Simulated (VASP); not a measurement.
# MnS: single point with PBEsol+U

The system is MnS.

```
CELL_PARAMETERS angstrom
0.00000 2.61225 2.61225
2.61225 0.00000 2.61225
2.61225 2.61225 0.00000
ATOMIC_POSITIONS crystal
Mn 0.00000 0.00000 0.00000
S 0.50000 0.50000 0.50000
```

```yaml
Program: VASP 6.6.1
Task: single point
Functional: PBEsol
Potentials_or_basis: VASP PAW PBE potentials, release 64 (Mn_pv, S)
Cutoff: 500 eV
k_mesh: 6 × 6 × 6
Occupations: gaussian, width 0.05 eV
Spin: collinear spin, ferromagnetic start
Starting_moments: "[4.82, 0.17] μB"
Hubbard_terms: Mn d U = 2.0 eV, J = 0.5 eV
```

- Pressure: -3.6 GPa
- Net moment: 4.92 μB per cell
- Site moments: Mn +4.44; S +0.11 μB
- Valence electrons inside the program's atomic spheres: Mn 11.29; S 3.72

Levels at points of the mesh, in eV from the Fermi level:
Spin up:
```csv
k point,band 10,band 11,band 12,band 13,band 14,band 15
"(0.00, 0.00, 0.00)",-1.79,-1.79,-1.79,1.54,8.37,8.37
"(0.50, 0.00, 0.00)",-3.16,0.09,0.09,2.66,5.26,5.26
"(0.50, 0.50, 0.00)",-3.43,-3.43,-2.99,0.69,5.14,9.99
```
Spin down:
```tsv
k point	band 4	band 5	band 6	band 7	band 8	band 9	band 10	band 11
(0.00, 0.00, 0.00)	-14.13	-1.53	-1.53	-1.53	0.86	0.86	0.86	0.87
(0.50, 0.00, 0.00)	-12.84	-6.28	-3.11	-3.11	1.92	1.92	2.07	3.27
(0.50, 0.50, 0.00)	-12.66	-5.48	-3.07	-3.07	-0.40	1.33	1.96	2.19
```

Eigenvalues of the final occupation matrices:
| site | spin | trace | eigenvalues |
| --- | --- | --- | --- |
| site 1 d | 1 | 4.64 | 0.92 0.92 0.92 0.94 0.94 |
| site 1 d | 2 | 0.28 | 0.03 0.03 0.03 0.10 0.10 |

Wall time 24 s on 1 thread of Intel Xeon 8481C, with other jobs on the host, peak memory 0.17 GiB.

Caveat: the cell stands under tension; the PAW data sets were made with another functional, which shifts forces and pressure a little; a cell with one magnetic atom can't hold antiferromagnetic order, which such compounds often take. The state reached can hang on the start; a lower one may exist.
